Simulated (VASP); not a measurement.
Crystal: Sn2Bi2S.

```
Sn Bi S
1.0
     4.47126    0.00000    0.00000
     0.00000    4.47126    0.00000
     0.00000    0.00000    7.17619
Sn Bi S
2 2 1
Cartesian
  2.2356 0.0000 0.0000
  0.0000 2.2356 0.0000
  2.2356 2.2356 4.7719
  2.2356 2.2356 2.4043
  2.2356 2.2356 0.0000
```

The cell was generated, and may not be a known phase.

```yaml
Program: VASP 6.6.1
Task: relaxation of cell and atoms
Functional: PBE
Potentials_or_basis: VASP PAW PBE potentials, release 64 (Sn_d, Bi_d, S)
Cutoff: 600 eV
k_mesh: 4 × 4 × 4
Occupations: gaussian, width 0.1 eV
Spin: no spin polarisation
```

At the start: pressure 35.7 GPa; volume 28.69 Å³/atom.

Problem. Where does the relaxation end?

Solution. Over 16 steps the energy falls by 1399.1 meV/atom and the volume is 50.58 Å³/atom (+76.3 %); space group P4/mmm (No. 123, to 0.1 Å) before and after.

Step by step:
```csv
step,energy change (eV),largest force (eV/Å),pressure (GPa),volume (Å³)
1,0.0000,4.4836,35.67,143.47
2,-5.5297,0.0587,-2.85,319.53
3,-6.3834,1.0567,2.20,226.95
4,-6.4462,0.8055,0.48,246.55
5,-6.4491,0.8561,0.81,242.53
6,-6.7624,0.8625,-0.21,253.14
7,-6.8785,0.7111,-1.10,263.90
8,-6.9726,0.0888,-0.38,252.61
9,-6.9730,0.0165,-0.31,251.80
10,-6.9858,0.0935,0.00,248.08
11,-6.9866,0.1145,0.08,247.06
12,-6.9866,0.1174,0.09,246.92
13,-6.9889,0.0829,0.10,247.69
14,-6.9934,0.0109,0.07,249.97
15,-6.9950,0.0461,0.03,254.48
16,-6.9955,0.0369,0.06,252.88
```

Final structure:
```
Sn Bi S
1.0
     5.42668    0.00000    0.00000
     0.00000    5.42668    0.00000
     0.00000    0.00000    8.58724
Sn Bi S
2 2 1
Direct
  0.50000 0.00000 0.00000
  0.00000 0.50000 0.00000
  0.50000 0.50000 0.66660
  0.50000 0.50000 0.33340
  0.50000 0.50000 0.00000
```

Caveat: the volume moved by over 15 % at a fixed basis, so the end points are rough.

Timing: the PBE cell relaxation behind this (5 atoms in its input) took 17 min on one MPI rank of Intel Xeon Platinum 8259CL (Skylake/Cascade Lake). Launch command: `mpirun -np 1 vasp_std > vasp.out`. The host was shared with other jobs.
